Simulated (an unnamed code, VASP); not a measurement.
# Sc in VASP and in the unnamed code

```xyz
2
Lattice="3.3172 0.0000 0.0000 -1.6586 2.8728 0.0000 0.0000 0.0000 5.2092" Properties=species:S:1:pos:R:3 pbc="T T T"
Sc    0.0000    1.9152    1.3023
Sc    1.6586    0.9576    3.9069
```

Alike in both runs: functional PBE; k mesh 15 × 15 × 8; occupations fermi-dirac, width 0.15 eV; no spin polarisation.

The unnamed code relaxed the structure, and its values are those at the end. VASP's run is a single point on that final structure, the one shown.

|  | VASP | unnamed code |
| --- | --- | --- |
| version | VASP 6.6.1 | unnamed code |
| potentials or method | VASP PAW PBE potentials, release 64 (Sc_sv) | scalar-relativistic, plane waves, PAW |
| plane-wave cutoff (eV) | 520 | 420 |
| valence electrons in the cell | 22 | 22 |

|  | VASP | unnamed code | unnamed code less VASP |
| --- | --- | --- | --- |
| gap on the k mesh at the Fermi level (eV) | none | none | - |
| pressure (GPa) | 0.0 | 0.0 | -0.02 |

A gap of «none» marks a metal or a gap that the smearing closes. With one functional, cell and mesh, what is left measures potentials, basis and numerics.

How long it took:

|  | VASP | unnamed code |
| --- | --- | --- |
| wall time | not given | 7.5 s |
| run on | 1 core | 4 threads |
| processor | Intel Xeon 8259CL | Arm Neoverse V1 |
| launch command | `mpirun -np 1 vasp_std > vasp.out` | `dft run input.yaml --threads 4 --pin off --max-ram 10240MiB --backend cpu --events-out ev --progress --plain --runs-dir out` |

Each run was timed once on a host shared with other jobs, which can slow it. The unnamed code's time covers its whole relaxation, of 4 steps. The unnamed code was a development build. These times show the scale of the cost.
